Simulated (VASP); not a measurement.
Wanted: the native input for a VASP 6.6.1 run.

```
Task                   : relaxation of cell and atoms
Functional             : PBE
Potentials or basis    : VASP PAW PBE potentials, release 64 (Sn_d, Te, S)
Cutoff                 : 500 eV
k mesh                 : 2 × 2 × 3
Occupations            : gaussian, width 0.15 eV
Spin                   : no spin polarisation
Dipole correction      : no
Further INCAR settings : ALGO = Normal; EDIFF = 1e-07; IBRION = 2; EDIFFG = -0.08; NSW = 36; ISIF = 3
```

The structure of SnTeS4 lies in POSCAR:

```
SnTeS4
1.0
    4.2500000000     -4.2500000000      0.0000000000
    4.2500000000      4.2500000000      0.0000000000
    0.0000000000      0.0000000000      3.9500000000
Sn Te S
1 1 4
Direct
    0.0000000000      0.0000000000      0.0000000000
    0.5000000000      0.5000000000      0.5000000000
    0.3050000000      0.3050000000      0.0000000000
    0.6950000000      0.6950000000      0.0000000000
    0.1950000000      0.8050000000      0.5000000000
    0.8050000000      0.1950000000      0.5000000000
```

The input as run:

INCAR

```
SYSTEM = SnTeS4
PREC = Accurate
ENCUT = 500
EDIFF = 1E-7
ISMEAR = 0
SIGMA = 0.15
LREAL = .False.
LASPH = .True.
NELM = 120
ALGO = Normal
ISIF = 3
LWAVE = .False.
LCHARG = .False.
GGA = PE
IBRION = 2
NSW = 36
EDIFFG = -0.08
GGA_COMPAT = .False.
NELMIN = 4
```

KPOINTS

```
Automatic mesh
0
Gamma
  2 2 3
  0 0 0
```

Potentials or basis: VASP PAW PBE potentials, release 64 (Sn_d, Te, S).

Launch:

```console
$ cat potpaw_PBE.64/Sn_d/POTCAR potpaw_PBE.64/Te/POTCAR potpaw_PBE.64/S/POTCAR > POTCAR
$ mpirun -np 1 vasp_std > vasp.out
```

It gave:

```
Relaxed volume                        : 25.52 Å³/atom
Relaxed cell                          : a = 6.231 Å, b = 6.231 Å, c = 3.944 Å, α = 90.00°, β = 90.00°, γ = 89.62°
Space group after relaxing (to 0.1 Å) : Cmmm (No. 65)
Energy gained by relaxing             : 28.7 meV/atom
Ionic steps                           : 7
Pressure after relaxing               : -0.1 GPa
Largest force after relaxing          : 0.067 eV/Å
Band gap on the k mesh                : zero (bands 22 and 23 overlap by 0.18 eV)
```

Caveat: the k points lie up to 0.53 Å⁻¹ apart in the final cell; semilocal functionals underestimate gaps, and a narrow one can read as zero; spin-orbit coupling is left out, which moves the levels of the heavy elements; the relaxation stopped at a loose force limit of 0.08 eV/Å, so its end isn't a converged minimum.

Wall time 3.2 min on 1 thread of Intel Xeon 8481C, on a shared host, peak memory 0.27 GiB.
